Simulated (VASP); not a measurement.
Input of a VASP 6.6.1 run:

Contents of INCAR:

```
PREC     = Accurate       # precision mode
ENCUT    = 500            # plane-wave cutoff, eV
EDIFF    = 1E-6           # SCF threshold, eV
ISMEAR   = 0              # smearing method
SIGMA    = 0.2            # smearing width, eV
LREAL    = F              # projectors in reciprocal space
LASPH    = T              # aspherical terms in the spheres
NELM     = 200            # most SCF steps
ALGO     = Normal         # electronic algorithm
ISIF     = 2              # what is computed and relaxed
LWAVE    = F              # write WAVECAR
LCHARG   = F              # write CHGCAR
GGA      = PE             # functional
NBANDS   = 30             # bands
GGA_COMPAT= F            
LMAXMIX  = 6              # l up to which the mixer works
```

File KPOINTS:

```
regular mesh
0
Gamma
  3 3 3
```

Contents of POSCAR:

```
HoSiI4
1.0
    8.2141115176     -0.0000000034      0.0000000000
   -4.1070557558      7.1136292455      0.0000000000
    0.0000000000      0.0000000000      4.2013565971
Ho Si I
1 1 4
Direct
    0.0000000000      0.0000000000      0.0000000000
    0.6666666667      0.3333333333      0.0000000000
    0.3333333333      0.6666666667      0.0000000000
    0.5206607325      0.4793392675      0.5000000000
    0.5206607325      1.0413214649      0.5000000000
   -0.0413214649      0.4793392675      0.5000000000
```

Potentials or basis: VASP PAW PBE potentials, release 64 (Ho_3, Si, I), 4f in core.

Command:

```bash
$ cat potpaw_PBE.64/Ho_3/POTCAR potpaw_PBE.64/Si/POTCAR potpaw_PBE.64/I/POTCAR > POTCAR
$ mpirun -np 1 vasp_std > vasp.out
```

(1) Estimate the largest force.

(2) Estimate the pressure.

(3) Predict the band gap on the k mesh.

## Answers

(1) 0.011 eV/Å.

(2) 0.2 GPa.

(3) zero (an odd number of electrons rules out a gap without spin polarisation).

Caveat: the k points lie up to 0.50 Å⁻¹ apart, too coarse for converged energies and pressures of a metal; spin-orbit coupling is left out, which moves the levels of the heavy elements; the 4f electrons are frozen in the core, so they carry no moment and show no levels; an odd number of electrons without spin polarisation forces a metal; a magnetic or distorted state may lie lower; the run has no spin polarisation.

Run time: the PBE single point behind this (6 atoms in its input) took 33 s (wall time) on one MPI rank of Intel Xeon 6975P-C (Granite Rapids). The host was shared with other jobs, which can slow a run.
